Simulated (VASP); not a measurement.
# PtSe2 (P-3m1) in VASP: notebook, part 2 of 2

VASP 6.6.1. Earlier steps stand in the parts before.

## Step 3: Single point, PBEsol+D3(BJ)

File INCAR:

```
SYSTEM = PtSe2
  PREC = Accurate
  ENCUT = 500
  EDIFF = 1E-6
  ISMEAR = 0
  SIGMA = 0.15
  LREAL = .False.
  LASPH = .True.
  NELM = 120
  ALGO = Normal
  ISIF = 2
  LWAVE = .False.
  LCHARG = .False.
  GGA = PS
  IVDW = 12
  NBANDS = 18
  GGA_COMPAT = .False.
```

File KPOINTS:

```
regular mesh
0
Gamma
  12 12 8
  0 0 0
```

File POSCAR:

```
PtSe2
1.0
    3.7388646046      0.0000000000      0.0000000000
   -1.8694323023      3.2379517289      0.0000000000
    0.0000000000      0.0000000000      4.6296715343
Pt Se
1 2
Direct
    0.0000000000      0.0000000000      0.0000000000
    0.3333333333      0.6666666667      0.2505513549
    0.6666666667      0.3333333333      0.7494486451
```

Potentials or basis: VASP PAW PBE potentials, release 64 (Pt, Se).

On the command line:

```
$ cat potpaw_PBE.64/Pt/POTCAR potpaw_PBE.64/Se/POTCAR > POTCAR
$ mpirun -np 1 vasp_std > vasp.out
```

OUTCAR:

```text
SYSTEM = PtSe2
   PREC = Accurate
   ENCUT = 500
   EDIFF = 1E-6
   ISMEAR = 0
   LREAL = .False.
   LASPH = .True.
   NELM = 120
   ISIF = 2
   GGA = PS
   IVDW = 12
 IVDW          = 12

 ion  position               nearest neighbor table
   1  0.000  0.000  0.000-   2 2.45   3 2.45   3 2.45   2 2.45   3 2.45   2 2.45
   2  0.333  0.667  0.251-   1 2.45   1 2.45   1 2.45
   3  0.667  0.333  0.749-   1 2.45   1 2.45   1 2.45

  LATTYP: Found a hexagonal cell.
 ALAT       =     3.7388646046
 C/A-ratio  =     1.2382560012

  Lattice vectors:

 A1 = (   3.7388646046,   0.0000000000,   0.0000000000)
 A2 = (  -1.8694323023,   3.2379517289,   0.0000000000)
 A3 = (   0.0000000000,   0.0000000000,   4.6296715343)

Analysis of symmetry for initial positions (statically):
=====================================================================
 Subroutine PRICEL returns:
 Original cell was already a primitive cell.

 Routine SETGRP: Setting up the symmetry group for a
 hexagonal supercell.

 Subroutine GETGRP returns: Found 12 space group operations
 (whereof 12 operations were pure point group operations)
 out of a pool of 24 trial point group operations.

The static configuration has the point symmetry D_3d.

Analysis of symmetry for dynamics (positions and initial velocities):
=====================================================================
 Subroutine PRICEL returns:
 Original cell was already a primitive cell.

 Routine SETGRP: Setting up the symmetry group for a
 hexagonal supercell.

 Subroutine GETGRP returns: Found 12 space group operations
 (whereof 12 operations were pure point group operations)
 out of a pool of 24 trial point group operations.

The dynamic configuration has the point symmetry D_3d.

 Subroutine INISYM returns: Found 12 space group operations
 (whereof 12 operations are pure point group operations),
 and found     1 'primitive' translations

----------------------------------------------------------------------------------------

                                     Primitive cell

  volume of cell :      56.0480

  direct lattice vectors                    reciprocal lattice vectors
     3.738864605  0.000000000  0.000000000     0.267460875  0.154418608  0.000000000
    -1.869432302  3.237951729  0.000000000     0.000000000  0.308837217  0.000000000
     0.000000000  0.000000000  4.629671534     0.000000000  0.000000000  0.215998045

  length of vectors
     3.738864605  3.738864605  4.629671534     0.308837217  0.308837217  0.215998045

  position of ions in fractional coordinates (direct lattice)
     0.000000000  0.000000000  0.000000000
     0.333333333  0.666666667  0.250551355
     0.666666667  0.333333333  0.749448645

  ion indices of the primitive-cell ions
   primitive index   ion index
                 1           1
                 2           2
                 3           3

----------------------------------------------------------------------------------------

 KPOINTS: regular mesh

Automatic generation of k-mesh.
 Grid dimensions read from file:
 generate k-points for:   12   12    8

 Generating k-lattice:

  Cartesian coordinates                     Fractional coordinates (reciprocal lattice)
     0.022288406  0.012868217  0.000000000     0.083333333  0.000000000  0.000000000
     0.000000000  0.025736435  0.000000000     0.000000000  0.083333333  0.000000000
     0.000000000  0.000000000  0.026999756     0.000000000  0.000000000  0.125000000

  Length of vectors
     0.025736435  0.025736435  0.026999756

  Shift w.r.t. Gamma in fractional coordinates (k-lattice)
     0.000000000  0.000000000  0.000000000

 Subroutine IBZKPT returns following result:
 ===========================================

 Found    131 irreducible k-points:

 Following reciprocal coordinates:
            Coordinates               Weight
  0.000000  0.000000  0.000000      1.000000
  0.083333  0.000000  0.000000      6.000000
  0.166667  0.000000  0.000000      6.000000
  0.250000  0.000000  0.000000      6.000000
  0.333333  0.000000  0.000000      6.000000
  0.416667 -0.000000  0.000000      6.000000
[... 16 lines left out ...]
  0.166667  0.000000  0.125000      6.000000
  0.000000  0.166667  0.125000      6.000000
 [... further k-points ...]
   k-points           NKPTS =    131   k-points in BZ     NKDIM =    131   number of bands    NBANDS=     18
   number of dos      NEDOS =    301   number of ions     NIONS =      3
   total plane-waves  NPLWV =  28224
   dimension x,y,z NGX =    28 NGY =   28 NGZ =   36
   dimension x,y,z NGXF=    56 NGYF=   56 NGZF=   72
   ions per type =               1   2
   NGX,Y,Z   is equivalent  to a cutoff of  12.45, 12.45, 12.93 a.u.
   NGXF,Y,Z  is equivalent  to a cutoff of  24.90, 24.90, 25.85 a.u.
 SYSTEM =  PtSe2
   PREC   = accura    normal or accurate (medium, high low for compatibility)
   ISTART =      0    job   : 0-new  1-cont  2-samecut
   ICHARG =      2    charge: 1-file 2-atom 10-const
   ISPIN  =      1    spin polarized calculation?
   LNONCOLLINEAR =      F non collinear calculations
   LSORBIT =      F    spin-orbit coupling
   LASPH  =      T    aspherical Exc in radial PAW
   ENCUT  =  500.0 eV  36.75 Ry    6.06 a.u.   6.82  6.82  8.44*2*pi/ulx,y,z
   NELM   =    120;   NELMIN=  2; NELMDL= -5     # of ELM steps
   EDIFF  = 0.1E-05   stopping-criterion for ELM
   LREAL  =      F    real-space projection
   EDIFFG = 0.1E-04   stopping-criterion for IOM
   NSW    =      0    number of steps for IOM
   IBRION =     -1    ionic relax: 0-MD 1-quasi-New 2-CG
   NFREE  =      0    steps in history (QN), initial steepest desc. (CG)
   ISIF   =      2    stress and relaxation
   ISYM   =      2    0-nonsym 1-usesym 2-fastsym
   POTIM  = 0.5000    time-step for ionic-motion
   TEBEG  =    0.0;   TEEND  =   0.0 temperature during run
   PSTRESS=    0.0 pullay stress
   NELECT =      22.0000    total number of electrons
   NUPDOWN=      -1.0000    fix difference up-down
   EMIN   =  10.00;   EMAX   =-10.00  energy-range for DOS
   EFERMI =   0.00;   METHOD = LEGACY
   ISMEAR =     0;   SIGMA  =   0.15  broadening in eV -4-tet -1-fermi 0-gaus
   EFERMI_NEDOS =   21; number of points for ismear=-14 and -15
   IALGO  =     38    algorithm
   IMIX   =      4    mixing-type and parameters
     AMIX     =   0.40;   BMIX     =  1.00
     AMIX_MAG =   1.60;   BMIX_MAG =  1.00
  volume/ion in A,a.u.               =      18.68       126.08
  Fermi-wavevector in a.u.,A,eV,Ry     =   1.198659  2.265137 19.548623  1.436783
  Thomas-Fermi vector in A             =   2.334542
   LORBIT       =      0    0 simple, 1 ext, 2 COOP (PROOUT), +10 PAW based schemes
   GGA     = PS    functional components
   LHFCALC =     F    Hartree Fock is set to
   AEXX    =    0.0000 exact exchange contribution
   IVDW    =    12    specifies the selected vdW correction
   LEPSILON=     F    determine dielectric tensor
   LRPA    =     F    only Hartree local field effects (RPA)
 non-spin polarized calculation
 Gauss-broadening in eV      SIGMA  =   0.15
  energy-cutoff  :      500.00
  volume of cell :       56.05
 maximum number of plane-waves:      1461
   NGX = 13   NGY = 13   NGZ = 17

 number of electron      21.9999998 magnetization

 Free energy of the ion-electron system (eV)
  ---------------------------------------------------
  ext. energy  EPLUGINS =         0.00000000
  ---------------------------------------------------
  free energy    TOTEN  =       -15.72502874 eV

  energy without entropy =      -15.71665953  energy(sigma->0) =      -15.72084413

 E-fermi :   7.5122     XC(G=0): -11.2402

 val. band max:        7.5082484268   @ k =   0.1667   0.1667   0.5000
 cond. band min:       7.5287308930   @ k =   0.0833   0.0000   0.1250
 fundamental gap:      0.0204824662
 Fermi energy:         7.5122415578

 k-point     1 :       0.0000    0.0000    0.0000
  band No.  band energies     occupation
      1      -8.9791      2.00000
      2      -5.2292      2.00000
      3      -0.1455      2.00000
      4       0.2593      2.00000
      5       0.2593      2.00000
      6       3.1518      2.00000
[... 10 lines left out ...]
     17      14.4306      0.00000
     18      18.9471      0.00000
[... 466 lines left out ...]
      2      -5.6472      2.00000
      3       0.0427      2.00000
      4       0.4565      2.00000
      5       1.0396      2.00000
      6       2.5019      2.00000
[... 10 lines left out ...]
     17      15.9124      0.00000
     18      16.1091      0.00000

 [... further k-points ...]

------------------------ aborting loop because EDIFF is reached ----------------------------------------

 Edisp (eV)   -1.39303

 E8    (eV) :    -0.9066

  FORCE on cell =-STRESS in cart. coord.  units (eV):
  Direction    XX          YY          ZZ          XY          YZ          ZX
  --------------------------------------------------------------------------------------
  -------------------------------------------------------------------------------------
  Total       2.59697     2.59697     2.32650     0.00000     0.00000     0.00000
  in kB      74.23642    74.23642    66.50490     0.00000     0.00000     0.00000
  external pressure =       71.66 kB  Pullay stress =        0.00 kB

 VOLUME and BASIS-vectors are now :
 -----------------------------------------------------------------------------
  energy-cutoff  :      500.00
  volume of cell :       56.05
      direct lattice vectors                 reciprocal lattice vectors
     3.738864605  0.000000000  0.000000000     0.267460875  0.154418608  0.000000000
    -1.869432302  3.237951729  0.000000000     0.000000000  0.308837217  0.000000000
     0.000000000  0.000000000  4.629671534     0.000000000  0.000000000  0.215998045

 POSITION                                       TOTAL-FORCE (eV/Angst)
 -----------------------------------------------------------------------------------
      0.00000      0.00000      0.00000        -0.000000      0.000000      0.000000
     -0.00000      2.15863      1.15997         0.000000     -0.000000      1.446126
      1.86943      1.07932      3.46970        -0.000000      0.000000     -1.446126
 -----------------------------------------------------------------------------------
    total drift:                                0.000000      0.000000     -0.000000

  FREE ENERGIE OF THE ION-ELECTRON SYSTEM (eV)
  ---------------------------------------------------
  free  energy   TOTEN  =       -17.1180631881 eV

  energy  without entropy=      -17.1096939756  energy(sigma->0) =      -17.11387858
```

It took 2 min on 1 thread of Intel Xeon 8481C, shared host; peak memory 0.28 GiB.

What came out:

```
Free energy                : -17.1181 eV
Pressure                   : 7.2 GPa
Largest force              : 1.446 eV/Å
Band gap on the k mesh     : zero (bands 11 and 12 overlap by 0.74 eV)
Dispersion energy per atom : -0.464 eV
```

Forces in eV/Å, atoms in the order of the input:
```
Pt   0.000  0.000  0.000
Se   0.000  0.000  1.446
Se   0.000  0.000 -1.446
```

Stress tensor (GPa, compression positive):
```
7.42 0.00 0.00
0.00 7.42 0.00
0.00 0.00 6.65
```

Levels at points of the mesh, in eV from the Fermi level:
| k point | band 9 | band 10 | band 11 | band 12 | band 13 | band 14 |
| --- | --- | --- | --- | --- | --- | --- |
| (0.00, 0.00, 0.00) | -1.33 | -1.33 | 0.65 | 1.30 | 1.30 | 2.92 |
| (0.50, 0.00, 0.00) | -3.90 | -3.86 | -3.07 | 0.60 | 2.78 | 4.75 |
| (0.00, 0.00, 0.50) | -1.93 | -1.93 | -1.61 | 2.55 | 2.55 | 4.90 |
| (0.50, 0.00, 0.50) | -3.38 | -3.38 | -1.16 | 0.86 | 1.45 | 4.72 |

Caveat: the cell stands under pressure; the PAW data sets were made with another functional, which shifts forces and pressure a little; spin-orbit coupling is left out, which moves the levels of the heavy elements.

The gap in the log of VASP goes by the Fermi energy; the results here count the filled bands.